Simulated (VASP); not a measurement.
Wanted: the native input for a VASP 6.6.1 run.

| Property | Result |
| --- | --- |
| Task | single point |
| Functional | PBE |
| Potentials or basis | VASP PAW PBE potentials, release 64 (Mg, Cd, C, N) |
| Cutoff | 520 eV |
| k mesh | 4 × 4 × 6 |
| Occupations | gaussian, width 0.1 eV |
| Spin | collinear spin, ferromagnetic start |
| Starting moments | [0.0, 0.0, 1.0, 1.0, 1.0, 1.0] μB |
| Dipole correction | no |
| Further INCAR settings | ALGO = Normal; EDIFF = 1e-07; NBANDS = 29 |

The structure of MgCdC2N2 lies in POSCAR:

```
MgCdC2N2
1.0
    5.5075019730     -2.9808134596      0.0000000000
    5.5075019730      2.9808134596      0.0000000000
   -0.9958365679      0.0000000000      3.3547092296
Mg Cd C N
1 1 2 2
Direct
    0.5000000000      0.5000000000      0.5000000000
    0.0000000000      0.0000000000      0.0000000000
    0.8048412211      0.8048412211      0.8039473246
    0.1951587789      0.1951587789      0.1960526754
    0.6938956629      0.6938956629      0.6942495639
    0.3061043371      0.3061043371      0.3057504361
```

These files were run (other wordings do the same):

INCAR

```
SYSTEM = MgCdC2N2
ALGO = Normal
EDIFF = 1E-7
ENCUT = 520
GGA = PE
ISIF = 2
ISMEAR = 0
ISPIN = 2
LASPH = .TRUE.
LCHARG = .FALSE.
LORBIT = 11
LREAL = .FALSE.
LWAVE = .FALSE.
MAGMOM = 0 0 1 1 1 1
NBANDS = 29
NELM = 150
PREC = Accurate
SIGMA = 0.1
```

KPOINTS

```
k-points
0
G
  4 4 6
  0 0 0
```

Potentials or basis: VASP PAW PBE potentials, release 64 (Mg, Cd, C, N).

The run is started by

```console
$ cat potpaw_PBE.64/Mg/POTCAR potpaw_PBE.64/Cd/POTCAR potpaw_PBE.64/C/POTCAR potpaw_PBE.64/N/POTCAR > POTCAR
$ mpirun -np 1 vasp_std > vasp.out
```

It gave:

The pressure is 0.5 GPa and the largest force is 0.427 eV/Å. The band gap on the k mesh is zero (filled and empty bands overlap), the net moment is 0.00 μB per cell and the valence electrons inside the program's atomic spheres are Mg 0.33; Cd 10.39; C 2.57; N 3.89.

Wall time 5.9 min on 1 thread of AMD EPYC (Zen 3) (shared host), peak memory 0.37 GiB.
